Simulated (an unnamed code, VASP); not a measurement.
Ca in VASP and in the unnamed code

File POSCAR:

```
Ca
1.0
    6.4177423040      0.0000000000      0.0000000000
   -3.2088711520      5.5579278702      0.0000000000
    0.0000000000      0.0000000000      3.8139614421
Ca
3
Direct
    0.0000000000      0.0000000000      0.0000000000
    0.3333333333      0.6666666667      0.5000000000
    0.6666666667      0.3333333333      0.5000000000
```

The input INCAR.step1:

```
  PREC = Accurate
  ENCUT = 550
  ISMEAR = -1
  SIGMA = 0.1
  LREAL = False
  LASPH = True
  NELM = 120
  NBANDS = 22
  GGA = PE
  ALGO = Normal
  EDIFF = 1E-5
  LWAVE = True
  LCHARG = False
  GGA_COMPAT = False
```

File INCAR.step2:

```
  PREC = Accurate
  ENCUT = 550
  EDIFF = 1E-6
  ISMEAR = -1
  SIGMA = 0.1
  LREAL = False
  LASPH = True
  NELM = 120
  ALGO = Normal
  ISIF = 2
  LWAVE = False
  LCHARG = False
  METAGGA = R2SCAN
  LMIXTAU = True
  NBANDS = 22
  ISTART = 1
  GGA_COMPAT = False
```

File KPOINTS:

```
Automatic mesh
0
Gamma
  7 7 10
```

Input for the unnamed code:

```yaml
crystal:
  lattice:
    - [6.417742304, 0.0, 0.0]
    - [-3.208871152, 5.5579278702, 0.0]
    - [0.0, 0.0, 3.8139614421]
  atoms:
    - { symbol: Ca, position: [0.0, 0.0, 0.0] }
    - { symbol: Ca, position: [0.3333333333, 0.6666666667, 0.5] }
    - { symbol: Ca, position: [0.6666666667, 0.3333333333, 0.5] }
hamiltonian:
  xc: r2scan
  pseudopotentials:
    kind: paw
    paw:
      Ca: "pseudopotentials/Ca.paw"
basis:
  ecutwfc: 500
  fft_grid_basis: typed
kpoints:
  mp_grid: { grid: [7, 7, 10], shift: [0, 0, 0] }
magnetization:
  spin_polarized: false
scf:
  occupations: { method: fermi_dirac, width: 0.1 }
  lower_state_search: "off"
output:
  stress: true
  write_density: true
  write_potential: true
  elf: true
  volumetric_format: npy
```

Alike in both runs: task single point; functional r2SCAN; k mesh 7 × 7 × 10; occupations fermi-dirac, width 0.1 eV; no spin polarisation.

|  | VASP | unnamed code |
| --- | --- | --- |
| version | VASP 6.6.1 | unnamed code |
| potentials or method | VASP PAW PBE potentials, release 64 (Ca_sv) | plane waves (500 eV) with PAW, scalar-relativistic |
| plane-wave cutoff (eV) | 550 | 500 |
| valence electrons in the cell | 30 | 30 |

|  | VASP | unnamed code | unnamed code less VASP |
| --- | --- | --- | --- |
| pressure (GPa) | -0.6 | -0.6 | -0.05 |
| traceless stress, the component that is largest in VASP (GPa) | 0.13 | 0.13 | +0.004 |

VASP's potentials were made for PBE, not for r2SCAN. With one functional, cell and mesh, what is left measures potentials, basis and numerics.

How long it took:

|  | VASP | unnamed code |
| --- | --- | --- |
| wall time | not given | 39 s |
| run on | 1 core | 1 thread |
| processor | Intel Xeon Platinum 8124M (Skylake/Cascade Lake) | Intel Xeon Platinum 8259CL (Skylake/Cascade Lake) |
| launch command | `mpirun -np 1 vasp_std > vasp.out` | `dft run input.yaml --threads 1 --pin off --max-ram 3584MiB --backend cpu --events-out ev --progress --plain --runs-dir out` |

Each run was timed once on a host shared with other jobs, which can slow it. A time includes anything else that the run computed. The unnamed code was a development build. These times show the scale of the cost.
